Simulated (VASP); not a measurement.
# SnH2C in VASP: further runs

Runs on SnH2C. Level: PBE+D3(BJ). Tasks: single point.

Everything below comes from runs of VASP 6.6.1. Logs are shortened: lines on timing, memory, paths and dates and some standing lists are left out, and cuts for length are marked.

## (1) The cell of the first run

The cell holds a slab with vacuum, 4 atoms: a = 3.511 Å, b = 3.511 Å, c = 23.487 Å, α = 90.00°, β = 90.00°, γ = 120.00°.

## (2) Single point, PBE+D3(BJ)

File INCAR:

```
PREC = Accurate
ENCUT = 520
EDIFF = 1E-6
ISMEAR = 0
SIGMA = 0.05
LREAL = False
LASPH = True
NELM = 120
ALGO = Normal
ISIF = 2
LWAVE = False
LCHARG = True
LDIPOL = True
IDIPOL = 3
DIPOL = 0.5 0.5 0.507
GGA = PE
IVDW = 12
LELF = True
LVHAR = True
LVACPOTAV = True
NBANDS = 18
GGA_COMPAT = False
NELMDL = -8
```

File KPOINTS:

```
regular mesh
0
Gamma
  12 12 1
```

File POSCAR:

```
SnH2C
1.0
    3.5109500000      0.0000000000      0.0000000000
   -1.7554750000      3.0405718900      0.0000000000
    0.0000000000      0.0000000000     23.4866667548
C Sn H
1 1 2
Direct
    0.3333333300      0.6666666700      0.5286687450
    0.6666666700      0.3333333300      0.4981549857
    0.3333333300      0.6666666700      0.5742265131
    0.6666666700      0.3333333300      0.4257734869
```

Potentials or basis: VASP PAW PBE potentials, release 64 (C, Sn_d, H).

The run is started by

```sh
cat potpaw_PBE.64/C/POTCAR potpaw_PBE.64/Sn_d/POTCAR potpaw_PBE.64/H/POTCAR > POTCAR
mpirun -np 1 vasp_std > vasp.out
```

OUTCAR:

```text
PREC = Accurate
   ENCUT = 520
   EDIFF = 1E-6
   ISMEAR = 0
   LREAL = False
   LASPH = True
   NELM = 120
   ISIF = 2
   GGA = PE
   IVDW = 12
   NELMDL = -8
 IVDW          = 12

 ion  position               nearest neighbor table
   1  0.333  0.667  0.529-   3 1.07   2 2.15   2 2.15   2 2.15
   2  0.667  0.333  0.498-   4 1.70   1 2.15   1 2.15   1 2.15
   3  0.333  0.667  0.574-   1 1.07
   4  0.667  0.333  0.426-   2 1.70

  LATTYP: Found a hexagonal cell.
 ALAT       =     3.5109500000
 C/A-ratio  =     6.6895474885

  Lattice vectors:

 A1 = (   3.5109500000,   0.0000000000,   0.0000000000)
 A2 = (  -1.7554750000,   3.0405718900,   0.0000000000)
 A3 = (   0.0000000000,   0.0000000000,  23.4866667548)

Analysis of symmetry for initial positions (statically):
=====================================================================
 Subroutine PRICEL returns:
 Original cell was already a primitive cell.

 Routine SETGRP: Setting up the symmetry group for a
 hexagonal supercell.

 Subroutine GETGRP returns: Found  6 space group operations
 (whereof  6 operations were pure point group operations)
 out of a pool of 24 trial point group operations.

The static configuration has the point symmetry C_3v.

Analysis of symmetry for dynamics (positions and initial velocities):
=====================================================================
 Subroutine PRICEL returns:
 Original cell was already a primitive cell.

 Routine SETGRP: Setting up the symmetry group for a
 hexagonal supercell.

 Subroutine GETGRP returns: Found  6 space group operations
 (whereof  6 operations were pure point group operations)
 out of a pool of 24 trial point group operations.

The dynamic configuration has the point symmetry C_3v.

 Subroutine INISYM returns: Found  6 space group operations
 (whereof  6 operations are pure point group operations),
 and found     1 'primitive' translations

----------------------------------------------------------------------------------------

                                     Primitive cell

  volume of cell :     250.7271

  direct lattice vectors                    reciprocal lattice vectors
     3.510950000  0.000000000  0.000000000     0.284823196  0.164442749  0.000000000
    -1.755475000  3.040571890  0.000000000     0.000000000  0.328885498  0.000000000
     0.000000000  0.000000000 23.486666755     0.000000000  0.000000000  0.042577349

  length of vectors
     3.510950000  3.510949999 23.486666755     0.328885498  0.328885498  0.042577349

[... 86 lines left out ...]
   POTIM  = 0.5000    time-step for ionic-motion
   TEBEG  =    0.0;   TEEND  =   0.0 temperature during run
   PSTRESS=    0.0 pullay stress
   NELECT =      20.0000    total number of electrons
   NUPDOWN=      -1.0000    fix difference up-down
   EMIN   =  10.00;   EMAX   =-10.00  energy-range for DOS
   EFERMI =   0.00;   METHOD = LEGACY
   ISMEAR =     0;   SIGMA  =   0.05  broadening in eV -4-tet -1-fermi 0-gaus
   EFERMI_NEDOS =   21; number of points for ismear=-14 and -15
   IALGO  =     38    algorithm
   IMIX   =      4    mixing-type and parameters
     AMIX     =   0.40;   BMIX     =  1.00
     AMIX_MAG =   1.60;   BMIX_MAG =  1.00
  volume/ion in A,a.u.               =      62.68       423.00
  Fermi-wavevector in a.u.,A,eV,Ry     =   0.704722  1.331731  6.757100  0.496633
  Thomas-Fermi vector in A             =   1.790040
   LORBIT       =      0    0 simple, 1 ext, 2 COOP (PROOUT), +10 PAW based schemes
   GGA     = PE    functional components
   LHFCALC =     F    Hartree Fock is set to
   AEXX    =    0.0000 exact exchange contribution
   IVDW    =    12    specifies the selected vdW correction
   LEPSILON=     F    determine dielectric tensor
   LRPA    =     F    only Hartree local field effects (RPA)
 non-spin polarized calculation
 Gauss-broadening in eV      SIGMA  =   0.05
  energy-cutoff  :      520.00
  volume of cell :      250.73
 maximum number of plane-waves:      6819
 NGX is ok and might be reduce to    28
   NGX = 13   NGY = 13   NGZ = 87

 dipolmoment           0.000000      0.000000      0.024186 electrons x Angstroem

 number of electron      20.0000002 magnetization

 dipolmoment           0.000000      0.000000     -0.070618 electrons x Angstroem

 Free energy of the ion-electron system (eV)
  ---------------------------------------------------
  ext. energy  EPLUGINS =         0.00000000
  ---------------------------------------------------
  free energy    TOTEN  =       -18.42850254 eV

  energy without entropy =      -18.42850254  energy(sigma->0) =      -18.42850254

 E-fermi :  -2.6900     XC(G=0):  -2.2652

 val. band max:       -2.9139865355   @ k =   0.0000   0.0000   0.0000
 cond. band min:      -0.4713764610   @ k =   0.0000   0.0000   0.0000
 fundamental gap:      2.4426100745
 Fermi energy:        -2.6899569091

 k-point     1 :       0.0000    0.0000    0.0000
  band No.  band energies     occupation
      1     -23.5657      2.00000
      2     -23.5006      2.00000
      3     -23.5006      2.00000
      4     -23.3605      2.00000
      5     -23.3605      2.00000
      6     -15.8142      2.00000
[... 376 lines left out ...]
      5     -23.3678      2.00000
      6     -13.5540      2.00000
[... 10 lines left out ...]
     17       6.3137      0.00000
     18       6.3354      0.00000

------------------------ aborting loop because EDIFF is reached ----------------------------------------

 Edisp (eV)   -0.33831

 E8    (eV) :    -0.1386

  FORCE on cell =-STRESS in cart. coord.  units (eV):
  Direction    XX          YY          ZZ          XY          YZ          ZX
  --------------------------------------------------------------------------------------
  -------------------------------------------------------------------------------------
  Total       1.38609     1.38609     1.54717     0.00000    -0.00000     0.00000
  in kB       8.85728     8.85728     9.88661     0.00000    -0.00000     0.00000
  external pressure =        9.20 kB  Pullay stress =        0.00 kB

 VOLUME and BASIS-vectors are now :
 -----------------------------------------------------------------------------
  energy-cutoff  :      520.00
  volume of cell :      250.73
      direct lattice vectors                 reciprocal lattice vectors
     3.510950000  0.000000000  0.000000000     0.284823196  0.164442749  0.000000000
    -1.755475000  3.040571890  0.000000000     0.000000000  0.328885498  0.000000000
     0.000000000  0.000000000 23.486666755     0.000000000  0.000000000  0.042577349

 POSITION                                       TOTAL-FORCE (eV/Angst)
 -----------------------------------------------------------------------------------
     -0.00000      2.02705     12.41667        -0.000000      0.000000     -1.160694
      1.75548      1.01352     11.70000         0.000000     -0.000000      0.539613
     -0.00000      2.02705     13.48667         0.000000     -0.000000      0.997208
      1.75548      1.01352     10.00000         0.000000     -0.000000     -0.376126
 -----------------------------------------------------------------------------------
    total drift:                               -0.000002      0.000001      0.001226

  FREE ENERGIE OF THE ION-ELECTRON SYSTEM (eV)
  ---------------------------------------------------
  free  energy   TOTEN  =       -18.7668100651 eV

  energy  without entropy=      -18.7668100651  energy(sigma->0) =      -18.76681007

 vacuum level on the upper side and lower side of the slab         1.094         2.291
```

OSZICAR:

```text
N       E                     dE             d eps       ncg     rms          rms(c)
DAV:   1     0.119400899434E+03    0.11940E+03   -0.88938E+03   772   0.868E+02
DAV:   2    -0.512896265678E+01   -0.12453E+03   -0.12074E+03   806   0.211E+02
DAV:   3    -0.208043725203E+02   -0.15675E+02   -0.15556E+02   882   0.831E+01
[... 18 lines left out ...]
DAV:  22    -0.184284905976E+02   -0.13498E-04   -0.43249E-07   670   0.324E-03    0.799E-04
DAV:  23    -0.184284998154E+02   -0.92179E-05   -0.38291E-07   640   0.210E-03    0.523E-04
DAV:  24    -0.184285011257E+02   -0.13103E-05   -0.31144E-08   616   0.820E-04    0.226E-04
DAV:  25    -0.184285024431E+02   -0.13174E-05   -0.46888E-08   572   0.786E-04    0.194E-04
DAV:  26    -0.184285025406E+02   -0.97530E-07   -0.39006E-09   628   0.473E-04
   1 F= -.18766810E+02 E0= -.18766810E+02  d E =-.748620E-12
```

It took 2.6 min on 1 thread of Intel Xeon (Emerald Rapids), shared host; peak memory 0.41 GiB.

What came out:

* Free energy: -18.7668 eV
* Largest force: 1.161 eV/Å
* Band gap on the k mesh: 2.44 eV
* Dispersion energy per atom: -0.085 eV

Forces in eV/Å, atoms in the order of the input:
```
C    0.000  0.000 -1.161
Sn   0.000  0.000  0.540
H    0.000  0.000  0.997
H    0.000  0.000 -0.376
```

Levels at points of the mesh, in eV from the valence-band top:
| k point | band 6 | band 7 | band 8 | band 9 | band 10 | band 11 | band 12 | band 13 | band 14 | band 15 |
| --- | --- | --- | --- | --- | --- | --- | --- | --- | --- | --- |
| (0.00, 0.00, 0.00) | -12.90 | -7.31 | -2.81 | 0.00 | 0.00 | 2.44 | 3.75 | 4.42 | 4.47 | 5.31 |
| (0.50, 0.00, 0.00) | -10.97 | -7.19 | -4.78 | -2.74 | -1.65 | 3.26 | 4.66 | 5.92 | 6.95 | 7.38 |

Caveat: spin-orbit coupling is left out, which moves the levels of the heavy elements.

## (3) Single point, PBE+D3(BJ)

This run uses another cell than the first one.

File INCAR:

```
ALGO = Normal
DIPOL = 0.5 0.5 0.507
EDIFF = 1E-6
ENCUT = 520
GGA = PE
GGA_COMPAT = False
IDIPOL = 3
ISIF = 2
ISMEAR = 0
IVDW = 12
LASPH = True
LCHARG = False
LDIPOL = True
LREAL = False
LWAVE = False
NBANDS = 18
NELM = 120
NELMDL = -8
PREC = Accurate
SIGMA = 0.05
```

File KPOINTS:

```
k-points
0
Gamma
  12 12 1
```

File POSCAR:

```
SnH2C
1.0
    3.5893130970      0.0000000000      0.0000000000
   -1.7946565485      3.1084363242      0.0000000000
    0.0000000000      0.0000000000     23.4866667548
C Sn H
1 1 2
Direct
    0.3333333333      0.6666666667      0.5276726849
    0.6666666667      0.3333333333      0.4991585165
    0.3333333333      0.6666666667      0.5745214303
    0.6666666667      0.3333333333      0.4254710990
```

Potentials or basis: VASP PAW PBE potentials, release 64 (C, Sn_d, H).

The run is started by

```sh
cat potpaw_PBE.64/C/POTCAR potpaw_PBE.64/Sn_d/POTCAR potpaw_PBE.64/H/POTCAR > POTCAR
mpirun -np 1 vasp_std > vasp.out
```

OUTCAR:

```text
EDIFF = 1E-6
   ENCUT = 520
   GGA = PE
   ISIF = 2
   ISMEAR = 0
   IVDW = 12
   LASPH = True
   LREAL = False
   NELM = 120
   NELMDL = -8
   PREC = Accurate
 IVDW          = 12

 ion  position               nearest neighbor table
   1  0.333  0.667  0.528-   3 1.10   2 2.18   2 2.18   2 2.18
   2  0.667  0.333  0.499-   4 1.73   1 2.18   1 2.18   1 2.18
   3  0.333  0.667  0.575-   1 1.10
   4  0.667  0.333  0.425-   2 1.73

  LATTYP: Found a hexagonal cell.
 ALAT       =     3.5893130970
 C/A-ratio  =     6.5434990262

  Lattice vectors:

 A1 = (   3.5893130970,   0.0000000000,   0.0000000000)
 A2 = (  -1.7946565485,   3.1084363242,   0.0000000000)
 A3 = (   0.0000000000,   0.0000000000,  23.4866667548)

Analysis of symmetry for initial positions (statically):
=====================================================================
 Subroutine PRICEL returns:
 Original cell was already a primitive cell.

 Routine SETGRP: Setting up the symmetry group for a
 hexagonal supercell.

 Subroutine GETGRP returns: Found  6 space group operations
 (whereof  6 operations were pure point group operations)
[... 173 lines left out ...]

 k-point     1 :       0.0000    0.0000    0.0000
  band No.  band energies     occupation
      1     -23.7209      2.00000
      2     -23.6669      2.00000
      3     -23.6669      2.00000
      4     -23.5455      2.00000
      5     -23.5455      2.00000
      6     -15.7202      2.00000
[... 376 lines left out ...]
      5     -23.5523      2.00000
      6     -13.6351      2.00000
[... 10 lines left out ...]
     17       5.8998      0.00000
     18       6.1429      0.00000

------------------------ aborting loop because EDIFF is reached ----------------------------------------

 vacuum level on the upper side and lower side of the slab       (xc-potential included)        -0.840         0.541

 Edisp (eV)   -0.32291

 E8    (eV) :    -0.1325

  FORCE on cell =-STRESS in cart. coord.  units (eV):
  Direction    XX          YY          ZZ          XY          YZ          ZX
  --------------------------------------------------------------------------------------
  -------------------------------------------------------------------------------------
  Total      -0.05551    -0.05551    -0.00342     0.00000    -0.00000     0.00000
  in kB      -0.33939    -0.33939    -0.02089     0.00000    -0.00000     0.00000
  external pressure =       -0.23 kB  Pullay stress =        0.00 kB

 VOLUME and BASIS-vectors are now :
 -----------------------------------------------------------------------------
  energy-cutoff  :      520.00
  volume of cell :      262.04
      direct lattice vectors                 reciprocal lattice vectors
     3.589313097  0.000000000  0.000000000     0.278604840  0.160852579  0.000000000
    -1.794656548  3.108436324  0.000000000     0.000000000  0.321705158  0.000000000
     0.000000000  0.000000000 23.486666755     0.000000000  0.000000000  0.042577349

 POSITION                                       TOTAL-FORCE (eV/Angst)
 -----------------------------------------------------------------------------------
     -0.00000      2.07229     12.39327         0.000000      0.000000     -0.045867
      1.79466      1.03615     11.72357         0.000000      0.000000     -0.013942
     -0.00000      2.07229     13.49359        -0.000000      0.000000      0.048888
      1.79466      1.03615      9.99290        -0.000000      0.000000      0.010921
 -----------------------------------------------------------------------------------
    total drift:                               -0.000000     -0.000000     -0.000582

  FREE ENERGIE OF THE ION-ELECTRON SYSTEM (eV)
  ---------------------------------------------------
  free  energy   TOTEN  =       -18.8222708169 eV

  energy  without entropy=      -18.8222708169  energy(sigma->0) =      -18.82227082

 vacuum level on the upper side and lower side of the slab         0.814         2.210
```

OSZICAR:

```text
N       E                     dE             d eps       ncg     rms          rms(c)
DAV:   1     0.114741825313E+03    0.11474E+03   -0.87691E+03   796   0.857E+02
DAV:   2    -0.536369843847E+01   -0.12011E+03   -0.11503E+03   784   0.206E+02
DAV:   3    -0.207111669480E+02   -0.15347E+02   -0.15214E+02   936   0.801E+01
[... 18 lines left out ...]
DAV:  22    -0.184993455190E+02   -0.17754E-04   -0.64709E-07   682   0.404E-03    0.742E-04
DAV:  23    -0.184993589218E+02   -0.13403E-04   -0.60878E-07   656   0.261E-03    0.478E-04
DAV:  24    -0.184993606946E+02   -0.17727E-05   -0.37542E-08   634   0.109E-03    0.217E-04
DAV:  25    -0.184993624831E+02   -0.17885E-05   -0.78235E-08   576   0.107E-03    0.164E-04
DAV:  26    -0.184993626973E+02   -0.21423E-06   -0.62839E-09   646   0.556E-04
   1 F= -.18822271E+02 E0= -.18822271E+02  d E =-.596838E-15
```

Run time: 2.3 min. Hardware: 1 thread of Intel Xeon (Emerald Rapids), shared host; peak memory 0.42 GiB.

What came out:

```
Free energy                : -18.8223 eV
Largest force              : 0.049 eV/Å
Band gap on the k mesh     : 2.22 eV
Dispersion energy per atom : -0.081 eV
```

Forces in eV/Å, atoms in the order of the input:
```
C    0.000  0.000 -0.046
Sn   0.000  0.000 -0.014
H    0.000  0.000  0.049
H    0.000  0.000  0.011
```

Caveat: spin-orbit coupling is left out, which moves the levels of the heavy elements.
